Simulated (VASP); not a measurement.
# C (R-3m) in VASP: electric field gradients with r2SCAN

Aim: the electric field gradients of C with r2SCAN.

Program: VASP 6.6.1. These are calculated values, not measurements. Logs are shortened: lines on timing, memory, paths and dates and some standing lists are left out, and cuts for length are marked.

## (1) The cell of the first run

The structure is trigonal, space group R-3m (No. 166). The conventional cell has a = 2.499 Å, b = 2.499 Å, c = 6.260 Å, α = 90.00°, β = 90.00°, γ = 120.00°. C (site symmetry 3m) has 4 C at 1.53 to 1.56 Å within 2.0 Å.

## (2) Electric field gradients, r2SCAN (equal xy, yz and zx shear strains of +1.5 %)

The input, POSCAR:

```
C
1.0
    0.0267055883      1.7937253487      1.7937253487
    1.7937253487      0.0267055883      1.7937253487
    1.7937253487      1.7937253487      0.0267055883
C
2
Direct
    0.0000000000      0.0000000000      0.0000000000
    0.2500000000      0.2500000000      0.2500000000
```

The input, INCAR.step1:

```
PREC = Accurate ; ENCUT = 1060
ISMEAR = -1 ; SIGMA = 0.03
LREAL = F ; LASPH = T
NELM = 120 ; NBANDS = 11
GGA = PE ; ALGO = Normal
EDIFF = 1E-5 ; LWAVE = T
LCHARG = F ; GGA_COMPAT = F
```

The input, INCAR.step2:

```
PREC = Accurate ; ENCUT = 1060
EDIFF = 1E-8 ; ISMEAR = -1
SIGMA = 0.03 ; LREAL = F
LASPH = T ; NELM = 120
ALGO = Normal ; ISIF = 2
LWAVE = F ; LCHARG = F
METAGGA = R2SCAN ; LMIXTAU = T
LEFG = T ; NBANDS = 11
ISTART = 1 ; GGA_COMPAT = F
```

The input, KPOINTS:

```
regular mesh
0
Gamma
  14 14 14
```

Potentials or basis: VASP PAW PBE potentials, release 64 (C_h).

Launch:

```
$ cat potpaw_PBE.64/C_h/POTCAR > POTCAR
$ cp INCAR.step1 INCAR
$ mpirun -np 1 vasp_std > vasp.out
$ cp INCAR.step2 INCAR
$ mpirun -np 1 vasp_std > vasp.out
```

OUTCAR:

```text
PREC = Accurate
   ENCUT = 1060
   EDIFF = 1E-8
   ISMEAR = -1
   LREAL = F
   LASPH = T
   NELM = 120
   ISIF = 2
   METAGGA = R2SCAN
   ISTART = 1

 ion  position               nearest neighbor table
   1  0.000  0.000  0.000-
   2  0.250  0.250  0.250-

  LATTYP: Found a trigonal (rhomboedric) cell.
 ALAT       =     2.5368512849
 COS(alpha) =     0.5148312780

  Lattice vectors:

 A1 = (   0.0267055883,   1.7937253487,   1.7937253487)
 A2 = (   1.7937253487,   0.0267055883,   1.7937253487)
 A3 = (   1.7937253487,   1.7937253487,   0.0267055883)

Analysis of symmetry for initial positions (statically):
=====================================================================
 Subroutine PRICEL returns:
 Original cell was already a primitive cell.

 Routine SETGRP: Setting up the symmetry group for a
 trigonal (rhombohedral) supercell.

 Subroutine GETGRP returns: Found 12 space group operations
 (whereof  6 operations were pure point group operations)
 out of a pool of 12 trial point group operations.

The static configuration has the point symmetry C_3v.
 The point group associated with its full space group is D_3d.

Analysis of symmetry for dynamics (positions and initial velocities):
=====================================================================
 Subroutine PRICEL returns:
 Original cell was already a primitive cell.

 Routine SETGRP: Setting up the symmetry group for a
 trigonal (rhombohedral) supercell.

 Subroutine GETGRP returns: Found 12 space group operations
 (whereof  6 operations were pure point group operations)
 out of a pool of 12 trial point group operations.

The dynamic configuration has the point symmetry C_3v.
 The point group associated with its full space group is D_3d.

 Subroutine INISYM returns: Found 12 space group operations
 (whereof  6 operations are pure point group operations),
 and found     1 'primitive' translations

----------------------------------------------------------------------------------------

                                     Primitive cell

  volume of cell :      11.2847

  direct lattice vectors                    reciprocal lattice vectors
     0.026705588  1.793725349  1.793725349    -0.285053168  0.280871459  0.280871459
     1.793725349  0.026705588  1.793725349     0.280871459 -0.285053168  0.280871459
     1.793725349  1.793725349  0.026705588     0.280871459  0.280871459 -0.285053168

  length of vectors
     2.536851285  2.536851285  2.536851285     0.488909871  0.488909871  0.488909871

  position of ions in fractional coordinates (direct lattice)
     0.000000000  0.000000000  0.000000000
     0.250000000  0.250000000  0.250000000

  ion indices of the primitive-cell ions
   primitive index   ion index
                 1           1
                 2           2

----------------------------------------------------------------------------------------

 KPOINTS: regular mesh

Automatic generation of k-mesh.
 Grid dimensions read from file:
 generate k-points for:   14   14   14

 Generating k-lattice:

  Cartesian coordinates                     Fractional coordinates (reciprocal lattice)
    -0.020360941  0.020062247  0.020062247     0.071428571 -0.000000000 -0.000000000
     0.020062247 -0.020360941  0.020062247    -0.000000000  0.071428571 -0.000000000
     0.020062247  0.020062247 -0.020360941    -0.000000000 -0.000000000  0.071428571

  Length of vectors
     0.034922134  0.034922134  0.034922134

  Shift w.r.t. Gamma in fractional coordinates (k-lattice)
     0.000000000  0.000000000  0.000000000

 Subroutine IBZKPT returns following result:
 ===========================================

 Found    288 irreducible k-points:

 Following reciprocal coordinates:
            Coordinates               Weight
  0.000000  0.000000  0.000000      1.000000
  0.071429  0.000000  0.000000      6.000000
  0.142857  0.000000  0.000000      6.000000
  0.214286  0.000000  0.000000      6.000000
  0.285714  0.000000  0.000000      6.000000
  0.357143 -0.000000 -0.000000      6.000000
[... 16 lines left out ...]
  0.214286  0.142857  0.000000     12.000000
  0.285714  0.142857  0.000000     12.000000
 [... further k-points ...]
   k-points           NKPTS =    288   k-points in BZ     NKDIM =    288   number of bands    NBANDS=     11
   number of dos      NEDOS =    301   number of ions     NIONS =      2
   total plane-waves  NPLWV =  21952
   dimension x,y,z NGX =    28 NGY =   28 NGZ =   28
   dimension x,y,z NGXF=    56 NGYF=   56 NGZF=   56
   ions per type =               2
   NGX,Y,Z   is equivalent  to a cutoff of  18.35, 18.35, 18.35 a.u.
   NGXF,Y,Z  is equivalent  to a cutoff of  36.70, 36.70, 36.70 a.u.
 SYSTEM =  unknown system
   PREC   = accura    normal or accurate (medium, high low for compatibility)
   ISTART =      1    job   : 0-new  1-cont  2-samecut
   ICHARG =      0    charge: 1-file 2-atom 10-const
   ISPIN  =      1    spin polarized calculation?
   LNONCOLLINEAR =      F non collinear calculations
   LSORBIT =      F    spin-orbit coupling
   LASPH  =      T    aspherical Exc in radial PAW
   ENCUT  = 1060.0 eV  77.91 Ry    8.83 a.u.   6.73  6.73  6.73*2*pi/ulx,y,z
   NELM   =    120;   NELMIN=  2; NELMDL=  0     # of ELM steps
   EDIFF  = 0.1E-07   stopping-criterion for ELM
   LREAL  =      F    real-space projection
   EDIFFG = 0.1E-06   stopping-criterion for IOM
   NSW    =      0    number of steps for IOM
   IBRION =     -1    ionic relax: 0-MD 1-quasi-New 2-CG
   NFREE  =      0    steps in history (QN), initial steepest desc. (CG)
   ISIF   =      2    stress and relaxation
   ISYM   =      2    0-nonsym 1-usesym 2-fastsym
   POTIM  = 0.5000    time-step for ionic-motion
   TEBEG  =    0.0;   TEEND  =   0.0 temperature during run
   PSTRESS=    0.0 pullay stress
   NELECT =       8.0000    total number of electrons
   NUPDOWN=      -1.0000    fix difference up-down
   EMIN   =  10.00;   EMAX   =-10.00  energy-range for DOS
   EFERMI =   0.00;   METHOD = LEGACY
   ISMEAR =    -1;   SIGMA  =   0.03  broadening in eV -4-tet -1-fermi 0-gaus
   EFERMI_NEDOS =   21; number of points for ismear=-14 and -15
   IALGO  =     38    algorithm
   IMIX   =      4    mixing-type and parameters
     AMIX     =   0.40;   BMIX     =  1.00
     AMIX_MAG =   1.60;   BMIX_MAG =  1.00
  volume/ion in A,a.u.               =       5.64        38.08
  Fermi-wavevector in a.u.,A,eV,Ry     =   1.459738  2.758505 28.991771  2.130835
  Thomas-Fermi vector in A             =   2.576270
   LORBIT       =      0    0 simple, 1 ext, 2 COOP (PROOUT), +10 PAW based schemes
   METAGGA = R2SCAN    functional components
   LHFCALC =     F    Hartree Fock is set to
   AEXX    =    0.0000 exact exchange contribution
   IVDW    =     0    specifies the selected vdW correction
   LEPSILON=     F    determine dielectric tensor
   LRPA    =     F    only Hartree local field effects (RPA)
 non-spin polarized calculation
  energy-cutoff  :     1060.00
  volume of cell :       11.28
 maximum number of plane-waves:       905
   NGX = 13   NGY = 13   NGZ = 13

 number of electron       8.0000000 magnetization

 Free energy of the ion-electron system (eV)
  ---------------------------------------------------
  ext. energy  EPLUGINS =         0.00000000
  ---------------------------------------------------
  free energy    TOTEN  =       -19.70577873 eV

  energy without entropy =      -19.70577873  energy(sigma->0) =      -19.70577873

 E-fermi :  11.6578     XC(G=0): -14.2985

 val. band max:       10.9959286032   @ k =   0.0000   0.0000   0.0000
 cond. band min:      15.3340331189   @ k =   0.3571   0.3571   0.0000
 fundamental gap:      4.3381045157
 Fermi energy:        11.6578254645

 k-point     1 :       0.0000    0.0000    0.0000
  band No.  band energies     occupation
      1     -11.7543      2.00000
      2      10.9728      2.00000
      3      10.9959      2.00000
      4      10.9959      2.00000
      5      16.3829      0.00000
      6      17.1189      0.00000
      7      17.1189      0.00000
      8      25.0154      0.00000
      9      31.4743      0.00000
     10      38.4114      0.00000
     11      38.4114      0.00000

 k-point     2 :       0.0714    0.0000    0.0000
  band No.  band energies     occupation
      1     -11.6046      2.00000
      2      10.0240      2.00000
      3      10.7030      2.00000
      4      10.7290      2.00000
      5      16.7619      0.00000
      6      17.4643      0.00000
      7      17.6401      0.00000
      8      25.1690      0.00000
      9      31.7352      0.00000
     10      36.5299      0.00000
     11      36.7596      0.00000

 k-point     3 :       0.1429    0.0000    0.0000
  band No.  band energies     occupation
      1     -11.1569      2.00000
      2       7.8770      2.00000
      3      10.0830      2.00000
      4      10.1066      2.00000
      5      17.5997      0.00000
      6      18.2707      0.00000
      7      18.5581      0.00000
      8      25.6107      0.00000
      9      32.3228      0.00000
     10      34.8527      0.00000
     11      35.2019      0.00000

 k-point     4 :       0.2143    0.0000    0.0000
  band No.  band energies     occupation
      1     -10.4158      2.00000
      2       5.3490      2.00000
      3       9.3973      2.00000
      4       9.4024      2.00000
      5      18.4641      0.00000
      6      19.1286      0.00000
      7      19.2897      0.00000
      8      26.2524      0.00000
      9      32.7549      0.00000
     10      34.0748      0.00000
     11      34.5071      0.00000
[... 239 lines left out ...]
 k-point    22 :       0.1429    0.1429    0.0000
  band No.  band energies     occupation
      1     -10.9666      2.00000
      2       8.6707      2.00000
      3       8.8555      2.00000
      4       9.1457      2.00000
      5      16.3275      0.00000
      6      19.6657      0.00000
      7      19.9423      0.00000
      8      24.8514      0.00000
      9      32.0702      0.00000
     10      32.8389      0.00000
     11      39.4048      0.00000

 k-point    23 :       0.2143    0.1429    0.0000
  band No.  band energies     occupation
      1     -10.4271      2.00000
      2       7.0195      2.00000
      3       7.9331      2.00000
      4       8.7849      2.00000
      5      16.5202      0.00000
      6      20.7416      0.00000
      7      20.9402      0.00000
      8      24.3700      0.00000
      9      31.8014      0.00000
     10      33.4243      0.00000
     11      38.6884      0.00000

 k-point    24 :       0.2857    0.1429    0.0000
  band No.  band energies     occupation
      1      -9.5986      2.00000
      2       4.6900      2.00000
      3       7.3557      2.00000
      4       8.1510      2.00000
      5      17.2165      0.00000
      6      21.4940      0.00000
      7      21.6839      0.00000
      8      24.1906      0.00000
      9      32.3618      0.00000
     10      33.8181      0.00000
     11      38.1844      0.00000

 [... further k-points ...]

------------------------ aborting loop because EDIFF is reached ----------------------------------------

  FORCE on cell =-STRESS in cart. coord.  units (eV):
  Direction    XX          YY          ZZ          XY          YZ          ZX
  --------------------------------------------------------------------------------------
  -------------------------------------------------------------------------------------
  Total       -0.0260555     -0.0260555     -0.0260555     -0.6115533     -0.6115533     -0.6115533
  in kB       -3.6993016     -3.6993016     -3.6993016    -86.8270765    -86.8270765    -86.8270765
  external PRESSURE =      -3.6993016 kB  Pullay stress =       0.0000000 kB

 VOLUME and BASIS-vectors are now :
 -----------------------------------------------------------------------------
  energy-cutoff  :     1060.00
  volume of cell :       11.28
      direct lattice vectors                 reciprocal lattice vectors
     0.026705588  1.793725349  1.793725349    -0.285053168  0.280871459  0.280871459
     1.793725349  0.026705588  1.793725349     0.280871459 -0.285053168  0.280871459
     1.793725349  1.793725349  0.026705588     0.280871459  0.280871459 -0.285053168

 POSITION                                       TOTAL-FORCE (eV/Angst)
 -----------------------------------------------------------------------------------
      0.00000      0.00000      0.00000         0.013922      0.013922      0.013922
      0.90354      0.90354      0.90354        -0.013922     -0.013922     -0.013922
 -----------------------------------------------------------------------------------
    total drift:                                0.000000     -0.000000     -0.000000

  FREE ENERGIE OF THE ION-ELECTRON SYSTEM (eV)
  ---------------------------------------------------
  free  energy   TOTEN  =       -19.7057787337 eV

  energy  without entropy=      -19.7057787337  energy(sigma->0) =      -19.70577873

 Electric field gradients (V/A^2)
---------------------------------------------------------------------
 ion       V_xx      V_yy      V_zz      V_xy      V_xz      V_yz
---------------------------------------------------------------------
   1       0.000     0.000    -0.000     1.692     1.692     1.692
   2      -0.000    -0.000    -0.000     1.692     1.692     1.692
---------------------------------------------------------------------

 Electric field gradients after diagonalization (V/A^2)
 (convention: |V_zz| > |V_xx| > |V_yy|)
----------------------------------------------------------------------
 ion       V_xx      V_yy      V_zz     asymmetry (V_yy - V_xx)/ V_zz
----------------------------------------------------------------------
   1      -1.692    -1.692     3.384       0.000
   2      -1.692    -1.692     3.384       0.000
----------------------------------------------------------------------

           NMR quadrupolar parameters

 Cq : quadrupolar parameter    Cq=e*Q*V_zz/h
 eta: asymmetry parameters     (V_yy - V_xx)/ V_zz
 Q  : nuclear electric quadrupole moment in mb (millibarn)
----------------------------------------------------------------------
 ion       Cq(MHz)       eta       Q (mb)
----------------------------------------------------------------------
   1       0.008       0.000       1.000
   2       0.008       0.000       1.000
----------------------------------------------------------------------
```

It took 8.2 min on 1 thread of AMD EPYC 7R43 (Zen 3), shared host; peak memory 0.18 GiB.

Results:

```yaml
Free_energy: -19.7058 eV
Pressure: -0.4 GPa
Largest_force: 0.024 eV/Å
Band_gap_on_the_k_mesh: 4.34 eV (least direct gap 5.39 eV)
Largest_electric_field_gradient_by_atom: C +3.4 V/Å²
```

Forces in eV/Å, atoms in the order of the input:
```
C    0.014  0.014  0.014
C   -0.014 -0.014 -0.014
```

Electric field gradients, principal values (V/Å²):
```csv
atom,least,middle,greatest (by size)
1 C,-1.692,-1.692,3.384
2 C,-1.692,-1.692,3.384
```

Caveat: the cell differs from its parent crystal (equal xy, yz and zx shear strains of +1.5 %); without QUAD_EFG the Cq values of the log hold for a quadrupole moment of 1 mb, not for the nuclei; the PAW data sets were made with another functional, which shifts forces and pressure a little. A k mesh can miss the band edges.
